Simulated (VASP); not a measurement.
Input of a VASP 6.6.1 run:

The input INCAR:

```
ALGO = Normal
EDIFF = 1E-6
ENCUT = 520
GGA = PS
ISIF = 2
ISMEAR = -1
LASPH = T
LCHARG = F
LREAL = F
LWAVE = F
NBANDS = 16
NELM = 60
PREC = Accurate
SIGMA = 0.05
```

The input KPOINTS:

```
k-points
0
Gamma
  9 9 9
```

Contents of POSCAR:

```
MnS
1.0
    0.0000000000      2.4734634191      2.4734634191
    2.4734634191      0.0000000000      2.4734634191
    2.4734634191      2.4734634191      0.0000000000
Mn S
1 1
Direct
    0.0000000000      0.0000000000      0.0000000000
    0.7500000000      0.7500000000      0.7500000000
```

Potentials or basis: VASP PAW PBE potentials, release 64 (Mn_pv, S).

Launch:

```console
$ cat potpaw_PBE.64/Mn_pv/POTCAR potpaw_PBE.64/S/POTCAR > POTCAR
$ mpirun -np 1 vasp_std > vasp.out
```

**Question.** What does it give for the band gap on the k mesh?

**Answer.** Zero (an odd number of electrons rules out a gap without spin polarisation).

**Question.** Estimate the pressure.

**Answer.** -2.9 GPa.

Caveat: the PAW data sets were made with another functional, which shifts forces and pressure a little; the run has no spin polarisation; semilocal functionals often make such compounds metallic where correlation or magnetic order opens a gap, which also shifts bond lengths. With open d or f shells a metallic result of PBEsol can be an artefact of self-interaction; +U or a hybrid may open a gap.

Timing: the PBEsol single point behind this (2 atoms in its input) took 18 s on one MPI rank of Intel Xeon 8259CL. The host was shared, so the time is rough.
